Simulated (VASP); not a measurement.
# SmNb (P1) in VASP: relaxation of cell and atoms with PBE

Aim: the relaxation of cell and atoms of SmNb with PBE.

All numbers are computed with VASP 6.6.1; they aren't measurements. Logs are shortened: lines on timing, memory, paths and dates and some standing lists are left out, and cuts for length are marked.

**1. The cell of the first run**

The typed cell holds 8 atoms: a = 3.504 Å, b = 7.018 Å, c = 8.250 Å, α = 89.41°, β = 92.69°, γ = 90.04°.

**2. Relaxation of cell and atoms, PBE**

INCAR

```
SYSTEM = SmNb
PREC     = Accurate       ! precision mode
ENCUT    = 500            ! plane-wave cutoff, eV
EDIFF    = 1E-7           ! SCF threshold, eV
ISMEAR   = 0              ! smearing method
SIGMA    = 0.2            ! smearing width, eV
LREAL    = .False.        ! projectors in reciprocal space
LASPH    = .True.         ! aspherical terms in the spheres
NELM     = 200            ! most SCF steps
ALGO     = Normal         ! electronic algorithm
ISIF     = 3              ! what is computed and relaxed
LWAVE    = .False.        ! write WAVECAR
LCHARG   = .False.        ! write CHGCAR
GGA      = PE             ! functional
IBRION   = 2              ! ionic algorithm
NSW      = 80             ! ionic steps
EDIFFG   = -0.025         ! ionic threshold
GGA_COMPAT= .False.      
NELMIN   = 4            
LMAXMIX  = 6              ! l up to which the mixer works
```

KPOINTS

```
regular mesh
0
Gamma
  6 4 4
  0 0 0
```

POSCAR

```
SmNb
1.0
    0.0008719354     -3.5032399375      0.0824740814
   -7.0183910699      0.0017438709     -0.0362780253
   -0.0425490244      0.1934610092     -8.2472515238
Sm Nb
4 4
Direct
    0.9884363622      0.7732458301      0.1848515728
    0.9739924179      0.2531845053      0.1937868390
    0.4959720695      0.4767246335      0.8296345863
    0.5062014304     -0.0124189083      0.8244936610
    1.0408194274      0.7352268523      0.5898690019
   -0.0180905598      0.2532756642      0.5720323092
    0.5048994154      0.9918878358      0.4153800682
    0.5077694370      0.5288735870      0.3899519616
```

Potentials or basis: VASP PAW PBE potentials, release 64 (Sm_3, Nb_sv), 4f in core.

On the command line:

```sh
> cat potpaw_PBE.64/Sm_3/POTCAR potpaw_PBE.64/Nb_sv/POTCAR > POTCAR
> mpirun -np 1 vasp_std > vasp.out
```

OUTCAR:

```text
SYSTEM = SmNb
   PREC = Accurate
   ENCUT = 500
   EDIFF = 1E-7
   ISMEAR = 0
   LREAL = .False.
   LASPH = .True.
   NELM = 200
   ISIF = 3
   GGA = PE
   IBRION = 2
   NSW = 80
   EDIFFG = -0.025
   NELMIN = 4

 ion  position               nearest neighbor table
   1  0.988  0.773  0.185-   8 2.96   8 2.97   7 3.00   7 3.03   5 3.35   2 3.37   2 3.65   4 3.66

   2  0.974  0.253  0.194-   8 3.06   7 3.10   8 3.10   6 3.12   7 3.13   1 3.37   1 3.65   3 3.70

   3  0.496  0.477  0.830-   5 3.06   6 3.15   6 3.21   5 3.34   4 3.43   4 3.59   2 3.70
   4  0.506  0.988  0.824-   5 3.05   6 3.28   5 3.29   6 3.29   7 3.37   3 3.43   3 3.59   1 3.66

   5  0.041  0.735  0.590-   8 2.79   8 2.84   7 2.85   7 2.92   4 3.05   3 3.06   4 3.29   3 3.34
                             1 3.35
   6  0.982  0.253  0.572-   7 2.77   8 2.91   7 2.94   2 3.12   3 3.15   3 3.21   4 3.28   4 3.29

   7  0.505  0.992  0.415-   6 2.77   5 2.85   5 2.92   6 2.94   1 3.00   1 3.03   2 3.10   2 3.13
                             4 3.37
   8  0.508  0.529  0.390-   5 2.79   5 2.84   6 2.91   1 2.96   1 2.97   2 3.06   2 3.10

  LATTYP: Found a triclinic cell.
 ALAT       =     8.2496300086
 B/A-ratio  =     0.4247718649
 C/A-ratio  =     0.8507636147
 COS(alpha) =     0.0006188755
 COS(beta)  =     0.0103308816
 COS(gamma) =     0.0469745803

  Lattice vectors:

 A1 = (   0.0425490244,  -0.1934610092,   8.2472515238)
 A2 = (   0.0008719354,  -3.5032399375,   0.0824740814)
 A3 = (   7.0183910699,  -0.0017438709,   0.0362780253)

Analysis of symmetry for initial positions (statically):
=====================================================================
 Subroutine PRICEL returns:
 Original cell was already a primitive cell.

 Routine SETGRP: Setting up the symmetry group for a
 triclinic supercell.

 Subroutine GETGRP returns: Found  1 space group operations
 (whereof  1 operations were pure point group operations)
 out of a pool of  2 trial point group operations.

The static configuration has the point symmetry C_1 .

Analysis of symmetry for dynamics (positions and initial velocities):
=====================================================================
 Subroutine PRICEL returns:
 Original cell was already a primitive cell.

 Routine SETGRP: Setting up the symmetry group for a
 triclinic supercell.

 Subroutine GETGRP returns: Found  1 space group operations
 (whereof  1 operations were pure point group operations)
 out of a pool of  2 trial point group operations.

The dynamic configuration has the point symmetry C_1 .

 Subroutine INISYM returns: Found  1 space group operations
 (whereof  1 operations are pure point group operations),
 and found     1 'primitive' translations

----------------------------------------------------------------------------------------

                                     Primitive cell

  volume of cell :     202.6587

  direct lattice vectors                    reciprocal lattice vectors
     0.000871935 -3.503239938  0.082474081    -0.000036336 -0.285607776 -0.006699495
    -7.018391070  0.001743871 -0.036278025    -0.142486601 -0.000018168  0.000734687
    -0.042549024  0.193461009 -8.247251524     0.000626407 -0.002856052 -0.121322744

  length of vectors
     3.504210723  7.018485046  8.249630009     0.285686342  0.142488496  0.121357973

  position of ions in fractional coordinates (direct lattice)
     0.988436362  0.773245830  0.184851573
     0.973992418  0.253184505  0.193786839
     0.495972069  0.476724633  0.829634586
     0.506201430  0.987581092  0.824493661
     0.040819427  0.735226852  0.589869002
     0.981909440  0.253275664  0.572032309
     0.504899415  0.991887836  0.415380068
     0.507769437  0.528873587  0.389951962

  ion indices of the primitive-cell ions
   primitive index   ion index
                 1           1
                 2           2
                 3           3
                 4           4
                 5           5
                 6           6
                 7           7
                 8           8

----------------------------------------------------------------------------------------

 KPOINTS: regular mesh

Automatic generation of k-mesh.
 Grid dimensions read from file:
 generate k-points for:    6    4    4

 Generating k-lattice:

  Cartesian coordinates                     Fractional coordinates (reciprocal lattice)
    -0.000006056 -0.047601296 -0.001116583     0.166666667  0.000000000  0.000000000
    -0.035621650 -0.000004542  0.000183672     0.000000000  0.250000000 -0.000000000
     0.000156602 -0.000714013 -0.030330686     0.000000000  0.000000000  0.250000000

  Length of vectors
     0.047614390  0.035622124  0.030339493

  Shift w.r.t. Gamma in fractional coordinates (k-lattice)
     0.000000000  0.000000000  0.000000000

 Subroutine IBZKPT returns following result:
 ===========================================

 Found     52 irreducible k-points:

 Following reciprocal coordinates:
            Coordinates               Weight
  0.000000  0.000000  0.000000      1.000000
  0.166667 -0.000000  0.000000      2.000000
  0.333333 -0.000000  0.000000      2.000000
  0.500000  0.000000  0.000000      1.000000
 -0.000000  0.250000 -0.000000      2.000000
  0.166667  0.250000  0.000000      2.000000
[... 16 lines left out ...]
  0.333333  0.250000  0.250000      2.000000
  0.500000  0.250000  0.250000      2.000000
 [... further k-points ...]
   k-points           NKPTS =     52   k-points in BZ     NKDIM =     52   number of bands    NBANDS=     57
   number of dos      NEDOS =    301   number of ions     NIONS =      8
   total plane-waves  NPLWV =  90720
   dimension x,y,z NGX =    28 NGY =   54 NGZ =   60
   dimension x,y,z NGXF=    56 NGYF=  108 NGZF=  120
   ions per type =               4   4
   NGX,Y,Z   is equivalent  to a cutoff of  13.28, 12.79, 12.09 a.u.
   NGXF,Y,Z  is equivalent  to a cutoff of  26.57, 25.58, 24.18 a.u.
 SYSTEM =  SmNb
   PREC   = accura    normal or accurate (medium, high low for compatibility)
   ISTART =      0    job   : 0-new  1-cont  2-samecut
   ICHARG =      2    charge: 1-file 2-atom 10-const
   ISPIN  =      1    spin polarized calculation?
   LNONCOLLINEAR =      F non collinear calculations
   LSORBIT =      F    spin-orbit coupling
   LASPH  =      T    aspherical Exc in radial PAW
   ENCUT  =  500.0 eV  36.75 Ry    6.06 a.u.   6.39 12.80 15.04*2*pi/ulx,y,z
   NELM   =    200;   NELMIN=  4; NELMDL= -5     # of ELM steps
   EDIFF  = 0.1E-06   stopping-criterion for ELM
   LREAL  =      F    real-space projection
   EDIFFG = -.3E-01   stopping-criterion for IOM
   NSW    =     80    number of steps for IOM
   IBRION =      2    ionic relax: 0-MD 1-quasi-New 2-CG
   NFREE  =      1    steps in history (QN), initial steepest desc. (CG)
   ISIF   =      3    stress and relaxation
   ISYM   =      2    0-nonsym 1-usesym 2-fastsym
   POTIM  = 0.5000    time-step for ionic-motion
   TEBEG  =    0.0;   TEEND  =   0.0 temperature during run
   PSTRESS=    0.0 pullay stress
   NELECT =      96.0000    total number of electrons
   NUPDOWN=      -1.0000    fix difference up-down
   EMIN   =  10.00;   EMAX   =-10.00  energy-range for DOS
   EFERMI =   0.00;   METHOD = LEGACY
   ISMEAR =     0;   SIGMA  =   0.20  broadening in eV -4-tet -1-fermi 0-gaus
   EFERMI_NEDOS =   21; number of points for ismear=-14 and -15
   IALGO  =     38    algorithm
   IMIX   =      4    mixing-type and parameters
     AMIX     =   0.40;   BMIX     =  1.00
     AMIX_MAG =   1.60;   BMIX_MAG =  1.00
  volume/ion in A,a.u.               =      25.33       170.95
  Fermi-wavevector in a.u.,A,eV,Ry     =   1.276175  2.411621 22.158750  1.628622
  Thomas-Fermi vector in A             =   2.408846
   LORBIT       =      0    0 simple, 1 ext, 2 COOP (PROOUT), +10 PAW based schemes
   GGA     = PE    functional components
   LHFCALC =     F    Hartree Fock is set to
   AEXX    =    0.0000 exact exchange contribution
   IVDW    =     0    specifies the selected vdW correction
   LEPSILON=     F    determine dielectric tensor
   LRPA    =     F    only Hartree local field effects (RPA)
 conjugate gradient relaxation of ions
 non-spin polarized calculation
 Gauss-broadening in eV      SIGMA  =   0.20
  energy-cutoff  :      500.00
  volume of cell :      202.66
 maximum number of plane-waves:      5168
 NGX is ok and might be reduce to    28

--------------------------------------- Ionic step        1  -------------------------------------------

 number of electron      96.0000001 magnetization

 Free energy of the ion-electron system (eV)
  ---------------------------------------------------
  ext. energy  EPLUGINS =         0.00000000
  ---------------------------------------------------
  free energy    TOTEN  =       -57.33789997 eV

  energy without entropy =      -57.13147931  energy(sigma->0) =      -57.23468964

------------------------ aborting loop because EDIFF is reached ----------------------------------------

  FORCE on cell =-STRESS in cart. coord.  units (eV):
  Direction    XX          YY          ZZ          XY          YZ          ZX
  --------------------------------------------------------------------------------------
  -------------------------------------------------------------------------------------
  Total        0.8655644      0.8991577      0.6312784      0.0579646      0.8885660     -0.0479136
  in kB        6.8429725      7.1085538      4.9907559      0.4582562      7.0248177     -0.3787946
  external PRESSURE =       6.3140941 kB  Pullay stress =       0.0000000 kB
[... 107 lines left out ...]
  FREE ENERGIE OF THE ION-ELECTRON SYSTEM (eV)
  ---------------------------------------------------
  free  energy   TOTEN  =       -57.8351570161 eV

  energy  without entropy=      -57.6264317911  energy(sigma->0) =      -57.73079440

[... ionic steps 4 to 19 ...]

--------------------------------------- Ionic step       20  -------------------------------------------

 number of electron      96.0000002 magnetization

------------------------ aborting loop because EDIFF is reached ----------------------------------------
[... 79 lines left out ...]
--------------------------------------- Ionic step       22  -------------------------------------------

 number of electron      96.0000002 magnetization

 Free energy of the ion-electron system (eV)
  ---------------------------------------------------
  ext. energy  EPLUGINS =         0.00000000
  ---------------------------------------------------
  free energy    TOTEN  =       -57.98273526 eV

  energy without entropy =      -57.77536185  energy(sigma->0) =      -57.87904856

 E-fermi :   5.9925     XC(G=0): -10.7713

 val. band max:        5.9822217532   @ k =   0.5000   0.2500   0.0000
 cond. band min:       5.9963057297   @ k =   0.1667  -0.0000   0.0000
 fundamental gap:      0.0140839764
 Fermi energy:         5.9925370403

 k-point     1 :       0.0000    0.0000    0.0000
  band No.  band energies     occupation
      1     -48.5274      2.00000
      2     -48.3904      2.00000
      3     -48.3887      2.00000
      4     -48.2668      2.00000
      5     -34.8291      2.00000
      6     -34.7975      2.00000
[... 1429 lines left out ...]
     56       7.5433      0.00000
     57       7.8888      0.00000

 [... further k-points ...]
[... 5 lines left out ...]
  --------------------------------------------------------------------------------------
  -------------------------------------------------------------------------------------
  Total        0.0433833     -0.0703696     -0.0621326      0.0049238      0.0057632     -0.0270624
  in kB        0.3389354     -0.5497683     -0.4854161      0.0384673      0.0450251     -0.2114269
  external PRESSURE =      -0.2320830 kB  Pullay stress =       0.0000000 kB
[... 23 lines left out ...]
  FREE ENERGIE OF THE ION-ELECTRON SYSTEM (eV)
  ---------------------------------------------------
  free  energy   TOTEN  =       -57.9827352557 eV

  energy  without entropy=      -57.7753618544  energy(sigma->0) =      -57.87904856

 reached required accuracy - stopping structural energy minimisation
```

It took 2 h on 1 thread of Intel Xeon 6975P-C (Granite Rapids), shared host; peak memory 0.66 GiB.

What came out:

* Free energy: -57.9827 eV
* Relaxed volume: 25.63 Å³/atom
* Relaxed cell: a = 3.515 Å, b = 7.023 Å, c = 8.307 Å, α = 89.94°, β = 90.05°, γ = 90.01°
* Space group after relaxing (to 0.1 Å): P4/nmm (No. 129)
* Energy gained by relaxing: 80.6 meV/atom
* Ionic steps: 22
* Pressure after relaxing: 0.0 GPa
* Largest force after relaxing: 0.025 eV/Å
* Band gap on the k mesh: zero (bands 48 and 49 overlap by 0.73 eV)

Forces on the atoms (eV/Å):
```
Sm   0.001  0.007 -0.008
Sm   0.006  0.000 -0.010
Sm  -0.001 -0.001 -0.006
Sm  -0.003  0.003  0.008
Nb  -0.011 -0.001  0.006
Nb  -0.003  0.004 -0.006
Nb   0.020 -0.013 -0.003
Nb  -0.010  0.001  0.018
```

Step by step:
| step | energy change (eV) | largest force (eV/Å) | pressure (GPa) | volume (Å³) |
| --- | --- | --- | --- | --- |
| 1 | 0.0000 | 1.9262 | 0.63 | 202.66 |
| 2 | -0.3516 | 1.1844 | -0.29 | 205.59 |
| 3 | -0.4973 | 0.5413 | -0.96 | 208.83 |
| 4 | -0.4993 | 0.4983 | -1.03 | 209.24 |
| 5 | -0.5539 | 0.5013 | 1.05 | 203.63 |
| 6 | -0.5540 | 0.5079 | 1.14 | 203.38 |
| 7 | -0.5950 | 0.2622 | 0.44 | 204.43 |
| 8 | -0.6024 | 0.2482 | 0.01 | 205.11 |
| 9 | -0.6136 | 0.2056 | -0.06 | 205.33 |
| 10 | -0.6312 | 0.1352 | -0.26 | 205.98 |
| 11 | -0.6319 | 0.1437 | -0.30 | 206.13 |
| 12 | -0.6360 | 0.1201 | 0.47 | 204.12 |
| 13 | -0.6362 | 0.1221 | 0.34 | 204.45 |
| 14 | -0.6405 | 0.0647 | 0.12 | 204.79 |
| 15 | -0.6411 | 0.0660 | 0.00 | 204.98 |
| 16 | -0.6422 | 0.0564 | -0.01 | 205.07 |
| 17 | -0.6433 | 0.0434 | -0.05 | 205.27 |
| 18 | -0.6440 | 0.0417 | 0.06 | 204.99 |
| 19 | -0.6442 | 0.0553 | 0.16 | 204.71 |
| 20 | -0.6445 | 0.0439 | 0.09 | 204.86 |
| 21 | -0.6447 | 0.0295 | -0.03 | 205.10 |
| 22 | -0.6448 | 0.0246 | -0.02 | 205.08 |

Final structure:
```yaml
crystal:
  lattice:
    - [0.00036, -3.51516, 0.00184]
    - [-7.02279, 0.00016, -0.00403]
    - [-0.00426, 0.00240, -8.30734]
  atoms:
    - { symbol: Sm, position: [0.00095, 0.75040, 0.17511] }
    - { symbol: Sm, position: [0.99934, 0.25068, 0.17482] }
    - { symbol: Sm, position: [0.50011, 0.49963, 0.82467] }
    - { symbol: Sm, position: [0.50078, 0.99944, 0.82517] }
    - { symbol: Nb, position: [0.99981, 0.74982, 0.57778] }
    - { symbol: Nb, position: [0.99991, 0.24957, 0.57791] }
    - { symbol: Nb, position: [0.49926, 0.00063, 0.42200] }
    - { symbol: Nb, position: [0.49984, 0.49983, 0.42254] }
```

Caveat: spin-orbit coupling is left out, which moves the levels of the heavy elements; the 4f electrons are frozen in the core, so they carry no moment and show no levels. Spin polarisation is off, so any magnetic state and its effect on volume and gap are missing.
